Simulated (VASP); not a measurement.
A run of VASP 6.6.1:

File INCAR:

```
PREC = Accurate
ENCUT = 600
EDIFF = 1E-7
ISMEAR = 0
SIGMA = 0.02
LREAL = False
LASPH = True
NELM = 200
ALGO = Normal
ISIF = 3
LWAVE = False
LCHARG = False
ISPIN = 2
MAGMOM = 4.39 4.39 4.39 4.39 0.41 0.41 0.41 0.41 0.41 0.41
LORBIT = 11
LMAXMIX = 4
LDAU = True
LDAUTYPE = 2
LDAUL = 2 -1
LDAUU = 5.3 0
LDAUJ = 0 0
LDAUPRINT = 1
GGA = PE
IBRION = 2
NSW = 100
EDIFFG = -0.005
GGA_COMPAT = False
NELMIN = 4
KPAR = 4
```

The input KPOINTS:

```
regular mesh
0
Gamma
  6 6 6
```

POSCAR

```
Fe2O3
1.0
    2.5876583380      1.4939852380      4.6469490357
   -2.5876583380      1.4939852380      4.6469490357
    0.0000000000     -2.9879704760      4.6469490357
Fe O
4 6
Direct
    0.3546995450      0.3546995450      0.3546995450
    0.1453004550      0.1453004550      0.1453004550
    0.6453004550      0.6453004550      0.6453004550
    0.8546995450      0.8546995450      0.8546995450
    0.5527022958      0.9472977042      0.2500000000
    0.2500000000      0.5527022958      0.9472977042
    0.9472977042      0.2500000000      0.5527022958
    0.4472977042      0.0527022958      0.7500000000
    0.7500000000      0.4472977042      0.0527022958
    0.0527022958      0.7500000000      0.4472977042
```

Potentials or basis: VASP PAW PBE potentials, release 64 (Fe, O).

The run is started by

```console
$ cat potpaw_PBE.64/Fe/POTCAR potpaw_PBE.64/O/POTCAR > POTCAR
$ mpirun -np 4 vasp_std > vasp.out
```

Hardware: 4 MPI ranks on Oxide Virtual Turin-like Processor (shared host).

Question: Estimate the wall time of this run.

Answer: It took 33 min on 4 MPI ranks on Oxide Virtual Turin-like Processor, with other jobs on the host, peak memory 0.61 GiB a rank. Counts: scf iterations 72, k points 32, ion steps 7.
